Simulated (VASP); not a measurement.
# B3N (P3m1) in VASP: single point with PBE

Aim: the single point of B3N with PBE.

All numbers are computed with VASP 6.6.1; they aren't measurements. Logs are shortened: lines on timing, memory, paths and dates and some standing lists are left out, and cuts for length are marked.

## Step 1: The cell of the first run

Symmetry: P3m1, No. 156, trigonal system. The conventional cell has a = 3.417 Å, b = 3.417 Å, c = 4.812 Å, α = 90.00°, β = 90.00°, γ = 120.00°. B (site symmetry m) has 1 N at 1.54 Å and 4 B at 1.67 to 1.74 Å within 2.0 Å. Within 2.0 Å of N (site symmetry 3m) lie 3 B at 1.54 Å.

The cell was generated, and may not be a known phase.

## Step 2: Single point, PBE

The input, INCAR:

```
PREC = Accurate
ENCUT = 600
EDIFF = 1E-6
ISMEAR = 0
SIGMA = 0.2
LREAL = F
LASPH = T
NELM = 120
ALGO = Normal
ISIF = 2
LWAVE = F
LCHARG = F
GGA = PE
NBANDS = 15
GGA_COMPAT = F
```

The input, KPOINTS:

```
Automatic mesh
0
Gamma
  8 8 4
```

The input, POSCAR:

```
B3N
1.0
    3.4170851514      0.0000000036      0.0000000000
   -1.7085425788      2.9592825462      0.0000000000
    0.0000000000      0.0000000000      4.8115358712
B N
3 1
Direct
    0.8368325989      0.1631674011      0.4948379810
    0.8368325989      0.6736651978      0.4948379810
    0.3263348022      0.1631674011      0.4948379810
    0.0000000000      0.0000000000      0.7432861769
```

Potentials or basis: VASP PAW PBE potentials, release 64 (B, N).

On the command line:

```sh
cat potpaw_PBE.64/B/POTCAR potpaw_PBE.64/N/POTCAR > POTCAR
mpirun -np 1 vasp_std > vasp.out
```

OUTCAR:

```text
PREC = Accurate
   ENCUT = 600
   EDIFF = 1E-6
   ISMEAR = 0
   LREAL = F
   LASPH = T
   NELM = 120
   ISIF = 2
   GGA = PE

 ion  position               nearest neighbor table
   1  0.837  0.163  0.495-   4 1.54   2 1.67   3 1.67   2 1.74   3 1.74
   2  0.837  0.674  0.495-   4 1.54   1 1.67   3 1.67   1 1.74   3 1.74
   3  0.326  0.163  0.495-   4 1.54   1 1.67   2 1.67   1 1.74   2 1.74
   4  0.000  0.000  0.743-   1 1.54   2 1.54   3 1.54

  LATTYP: Found a hexagonal cell.
 ALAT       =     3.4170851514
 C/A-ratio  =     1.4080819348

  Lattice vectors:

 A1 = (   3.4170851514,   0.0000000036,   0.0000000000)
 A2 = (  -1.7085425788,   2.9592825462,   0.0000000000)
 A3 = (   0.0000000000,   0.0000000000,   4.8115358712)

Analysis of symmetry for initial positions (statically):
=====================================================================
 Subroutine PRICEL returns:
 Original cell was already a primitive cell.

 Routine SETGRP: Setting up the symmetry group for a
 hexagonal supercell.

 Subroutine GETGRP returns: Found  6 space group operations
 (whereof  6 operations were pure point group operations)
 out of a pool of 24 trial point group operations.

The static configuration has the point symmetry C_3v.

Analysis of symmetry for dynamics (positions and initial velocities):
=====================================================================
 Subroutine PRICEL returns:
 Original cell was already a primitive cell.

 Routine SETGRP: Setting up the symmetry group for a
 hexagonal supercell.

 Subroutine GETGRP returns: Found  6 space group operations
 (whereof  6 operations were pure point group operations)
 out of a pool of 24 trial point group operations.

The dynamic configuration has the point symmetry C_3v.

 Subroutine INISYM returns: Found  6 space group operations
 (whereof  6 operations are pure point group operations),
 and found     1 'primitive' translations

----------------------------------------------------------------------------------------

                                     Primitive cell

  volume of cell :      48.6548

  direct lattice vectors                    reciprocal lattice vectors
     3.417085151  0.000000004  0.000000000     0.292647082  0.168959872  0.000000000
    -1.708542579  2.959282546  0.000000000    -0.000000000  0.337919744  0.000000000
     0.000000000  0.000000000  4.811535871     0.000000000  0.000000000  0.207833845
[... 100 lines left out ...]
   NUPDOWN=      -1.0000    fix difference up-down
   EMIN   =  10.00;   EMAX   =-10.00  energy-range for DOS
   EFERMI =   0.00;   METHOD = LEGACY
   ISMEAR =     0;   SIGMA  =   0.20  broadening in eV -4-tet -1-fermi 0-gaus
   EFERMI_NEDOS =   21; number of points for ismear=-14 and -15
   IALGO  =     38    algorithm
   IMIX   =      4    mixing-type and parameters
     AMIX     =   0.40;   BMIX     =  1.00
     AMIX_MAG =   1.60;   BMIX_MAG =  1.00
  volume/ion in A,a.u.               =      12.16        82.08
  Fermi-wavevector in a.u.,A,eV,Ry     =   1.080792  2.042401 15.893125  1.168112
  Thomas-Fermi vector in A             =   2.216792
   LORBIT       =      0    0 simple, 1 ext, 2 COOP (PROOUT), +10 PAW based schemes
   GGA     = PE    functional components
   LHFCALC =     F    Hartree Fock is set to
   AEXX    =    0.0000 exact exchange contribution
   IVDW    =     0    specifies the selected vdW correction
   LEPSILON=     F    determine dielectric tensor
   LRPA    =     F    only Hartree local field effects (RPA)
 non-spin polarized calculation
 Gauss-broadening in eV      SIGMA  =   0.20
  energy-cutoff  :      600.00
  volume of cell :       48.65
 maximum number of plane-waves:      1651
 NGX is ok and might be reduce to    28

 number of electron      14.0000002 magnetization

 Free energy of the ion-electron system (eV)
  ---------------------------------------------------
  ext. energy  EPLUGINS =         0.00000000
  ---------------------------------------------------
  free energy    TOTEN  =       -24.95866093 eV

  energy without entropy =      -24.93312030  energy(sigma->0) =      -24.94589062

 E-fermi :   0.5270     XC(G=0):  -8.5817

 val. band max:        0.4639408581   @ k =   0.1250   0.1250   0.5000
 cond. band min:       0.6588614920   @ k =   0.1250   0.0000   0.5000
 fundamental gap:      0.1949206339
 Fermi energy:         0.5270269207

 k-point     1 :       0.0000    0.0000    0.0000
  band No.  band energies     occupation
      1     -17.5663      2.00000
      2      -9.0140      2.00000
      3      -6.2278      2.00000
      4      -3.4432      2.00000
      5      -3.4432      2.00000
      6      -1.6762      2.00000
      7       0.4043      1.61467
      8       0.4043      1.61467
      9       6.4621      0.00000
     10       6.7147      0.00000
     11       6.7147      0.00000
     12       8.9009      0.00000
     13      11.3114      0.00000
     14      12.3141      0.00000
[... 401 lines left out ...]
      2      -9.2424      2.00000
      3      -6.4957      2.00000
      4      -6.0660      2.00000
      5      -3.3392      2.00000
      6      -0.8472      2.00000
      7      -0.0622      1.99997
      8       1.2173      0.00000
      9       4.6138      0.00000
     10       7.0557      0.00000
     11       9.4995      0.00000
     12      10.7438      0.00000
     13      11.6364      0.00000
     14      12.7689      0.00000
     15      13.4016      0.00000

 [... further k-points ...]

------------------------ aborting loop because EDIFF is reached ----------------------------------------

  FORCE on cell =-STRESS in cart. coord.  units (eV):
  Direction    XX          YY          ZZ          XY          YZ          ZX
  --------------------------------------------------------------------------------------
  -------------------------------------------------------------------------------------
  Total        0.0296828      0.0296828      0.1198899      0.0000000      0.0000000     -0.0000000
  in kB        0.9774402      0.9774402      3.9479093      0.0000000      0.0000000     -0.0000000
  external PRESSURE =       1.9675966 kB  Pullay stress =       0.0000000 kB

 VOLUME and BASIS-vectors are now :
 -----------------------------------------------------------------------------
  energy-cutoff  :      600.00
  volume of cell :       48.65
      direct lattice vectors                 reciprocal lattice vectors
     3.417085151  0.000000004  0.000000000     0.292647082  0.168959872  0.000000000
    -1.708542579  2.959282546  0.000000000    -0.000000000  0.337919744  0.000000000
     0.000000000  0.000000000  4.811535871     0.000000000  0.000000000  0.207833845

 POSITION                                       TOTAL-FORCE (eV/Angst)
 -----------------------------------------------------------------------------------
      2.58075      0.48286      2.38093        -0.013877      0.008012     -0.039886
      1.70854      1.99357      2.38093         0.000000     -0.016024     -0.039886
      0.83634      0.48286      2.38093         0.013877      0.008012     -0.039886
      0.00000      0.00000      3.57635         0.000000      0.000000      0.119657
 -----------------------------------------------------------------------------------
    total drift:                               -0.000000     -0.000000      0.000027

  FREE ENERGIE OF THE ION-ELECTRON SYSTEM (eV)
  ---------------------------------------------------
  free  energy   TOTEN  =       -24.9586609297 eV

  energy  without entropy=      -24.9331203031  energy(sigma->0) =      -24.94589062
```

stdout:

```text
POSCAR found type information on POSCAR B N
 POSCAR found :  2 types and       4 ions
 scaLAPACK will be used
 LDA part: xc-table for (Slater+PW92), standard interpolation
 POSCAR, INCAR and KPOINTS ok, starting setup
 FFT: planning ... GRIDC
 FFT: planning ... GRID_SOFT
 FFT: planning ... GRID
 WAVECAR not read
 entering main loop
```

Wall time 24 s (1 thread of Intel Xeon 8481C, shared host); peak memory 0.18 GiB.

What came out:

| Item | Value |
| --- | --- |
| Free energy | -24.9587 eV |
| Pressure | 0.2 GPa |
| Largest force | 0.120 eV/Å |
| Band gap on the k mesh | zero (bands 7 and 8 overlap by 0.06 eV) |

Forces on the atoms (eV/Å):
```
B   -0.014  0.008 -0.040
B    0.000 -0.016 -0.040
B    0.014  0.008 -0.040
N    0.000  0.000  0.120
```

Stress tensor (GPa, compression positive):
```
0.10 0.00 0.00
0.00 0.10 0.00
0.00 0.00 0.39
```

Caveat: semilocal functionals underestimate gaps, and a narrow one can read as zero; this functional lacks dispersion, which binds layers or chains, so the pressure and a relaxed spacing across them are unreliable.

The gap in the log of VASP goes by the Fermi energy; the results here count the filled bands.